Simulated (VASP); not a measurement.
# Ca2C: single point with HSE06

Ca2C:

```xyz
3
Lattice="0.0000 3.1348 3.1348 3.1348 0.0000 3.1348 3.1348 3.1348 0.0000" Properties=species:S:1:pos:R:3 pbc="T T T"
C     0.0000    0.0000    0.0000
Ca    1.5674    1.5674    1.5674
Ca    4.7022    4.7022    4.7022
```

```json
{
 "Program": "VASP 6.6.1",
 "Task": "single point",
 "Functional": "HSE06",
 "Potentials or basis": "VASP PAW PBE potentials, release 64 (C, Ca_sv)",
 "Cutoff": "520 eV",
 "k mesh": "4 × 4 × 4",
 "Occupations": "fermi-dirac, width 0.02 eV",
 "Spin": "no spin polarisation"
}
```

```yaml
Pressure: 0.2 GPa
Band_gap_on_the_k_mesh: 0.82 eV
```

Levels at points of the mesh, in eV from the valence-band top:
```tsv
k point	band 8	band 9	band 10	band 11	band 12	band 13	band 14	band 15	band 16	band 17
(0.00, 0.00, 0.00)	-22.73	-9.47	-1.05	-1.05	-1.05	1.38	3.02	3.02	7.15	7.15
(0.50, 0.00, 0.00)	-22.96	-8.77	-2.17	-0.38	-0.38	3.73	4.06	4.06	4.98	5.88
(0.50, 0.50, 0.00)	-22.61	-8.61	-2.17	0.00	0.00	0.82	3.56	4.02	6.04	6.04
```

Wall time 32 min on 1 thread of Intel(R) Xeon(R) Platinum 8259CL CPU @ 2.50GHz (Skylake/Cascade Lake) (shared host), peak memory 0.32 GiB.

Caveat: the k points lie up to 0.43 Å⁻¹ apart; the structure was generated, so it needn't be the stable form of Ca2C; the PAW data sets were made with another functional, which shifts forces and pressure a little. A k mesh can miss the band edges.
